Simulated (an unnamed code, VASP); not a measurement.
## Two plane-wave programs on Cs2LiScF6

Contents of INCAR:

```
SYSTEM = Cs2LiScF6
ALGO     = Normal         ! electronic algorithm
EDIFF    = 1E-7           ! SCF threshold, eV
ENCUT    = 520            ! plane-wave cutoff, eV
GGA      = PS             ! functional
ISIF     = 2              ! what is computed and relaxed
ISMEAR   = 0              ! smearing method
LASPH    = .True.         ! aspherical terms in the spheres
LCHARG   = .False.        ! write CHGCAR
LREAL    = .False.        ! projectors in reciprocal space
LWAVE    = .False.        ! write WAVECAR
NBANDS   = 48             ! bands
NELM     = 100            ! most SCF steps
PREC     = Accurate       ! precision mode
SIGMA    = 0.05           ! smearing width, eV
```

The input KPOINTS:

```
k-points
0
Gamma
  6 6 6
  0 0 0
```

The input POSCAR:

```
Cs2LiScF6
1.0
    0.0000000000      4.2963951983      4.2963951983
    4.2963951983      0.0000000000      4.2963951983
    4.2963951983      4.2963951983      0.0000000000
Cs Li Sc F
2 1 1 6
Direct
    0.7500261767      0.7499738233      0.7500261767
    0.2500261767      0.2499738233      0.2500261767
    0.5032272315      0.4967727685      0.5032272315
    0.0031563511     -0.0031563511      0.0031563511
    0.7596891080      0.2403108920      0.2333282942
    0.2333282942      0.2403108920      0.7596891080
    0.2333282942      0.7666717058      0.7596891080
    0.2392951896      0.7607048104      0.2392951896
    0.7656560034      0.2343439966      0.7656560034
    0.7596891080      0.7666717058      0.2333282942
```

Input for the unnamed code:

```yaml
crystal:
  lattice:
    - [0.0, 4.2963951983, 4.2963951983]
    - [4.2963951983, 0.0, 4.2963951983]
    - [4.2963951983, 4.2963951983, 0.0]
  atoms:
    - { symbol: Cs, position: [0.7500261767, 0.7499738233, 0.7500261767] }
    - { symbol: Cs, position: [0.2500261767, 0.2499738233, 0.2500261767] }
    - { symbol: Li, position: [0.5032272315, 0.4967727685, 0.5032272315] }
    - { symbol: Sc, position: [0.0031563511, -0.0031563511, 0.0031563511] }
    - { symbol: F, position: [0.759689108, 0.240310892, 0.2333282942] }
    - { symbol: F, position: [0.2333282942, 0.240310892, 0.759689108] }
    - { symbol: F, position: [0.2333282942, 0.7666717058, 0.759689108] }
    - { symbol: F, position: [0.2392951896, 0.7607048104, 0.2392951896] }
    - { symbol: F, position: [0.7656560034, 0.2343439966, 0.7656560034] }
    - { symbol: F, position: [0.759689108, 0.7666717058, 0.2333282942] }
basis:
  ecutwfc: 420
kpoints:
  mp_grid: { grid: [6, 6, 6] }
hamiltonian:
  xc: pbesol
scf:
  occupations: { method: gaussian, width: 0.05 }
output:
  forces: true
  stress: true
  eigenvalues: true
```

Change from the starting cell: mode 22 (244.7 1/cm) frozen in, largest displacement +0.030 Å.

Alike in both runs: task single point; functional PBEsol; k mesh 6 × 6 × 6; occupations gaussian, width 0.05 eV; no spin polarisation.

|  | VASP | unnamed code |
| --- | --- | --- |
| version | VASP 6.6.1 | unnamed code |
| potentials or method | VASP PAW PBE potentials, release 64 (Cs_sv, Li_sv, Sc_sv, F) | scalar-relativistic, plane waves, PAW |
| plane-wave cutoff (eV) | 520 | 420 |
| valence electrons in the cell | 74 | 74 |

```csv
,VASP,unnamed code,unnamed code less VASP
gap on the k mesh at the Fermi level (eV),6.75,6.77,+0.030
least direct gap on the mesh (eV),6.76,6.79,+0.030
rms of the force components (eV/Å),0.079,0.072,-0.0070
```

VASP's potentials were made for PBE, not for PBEsol. Atom by atom the forces differ by 0.036 eV/Å (rms over components). With one functional, cell and mesh, what is left measures potentials, basis and numerics.

Neither program's run includes spin-orbit coupling. Noted on VASP's run: the cutoff is under 1.25 times that of the potentials, so the pressure is a little rough.

Time and hardware:

- unnamed code: 11 s of wall time on 2 threads of an Arm Neoverse V1, started by `dft run input.yaml --threads 2 --pin off --max-ram 5120MiB --backend cpu --events-out ev --progress --plain --runs-dir out`.

Each time is that of a single run on a host shared with other jobs, which can slow it. A run may also have computed things that aren't shown. The unnamed code was a development build.
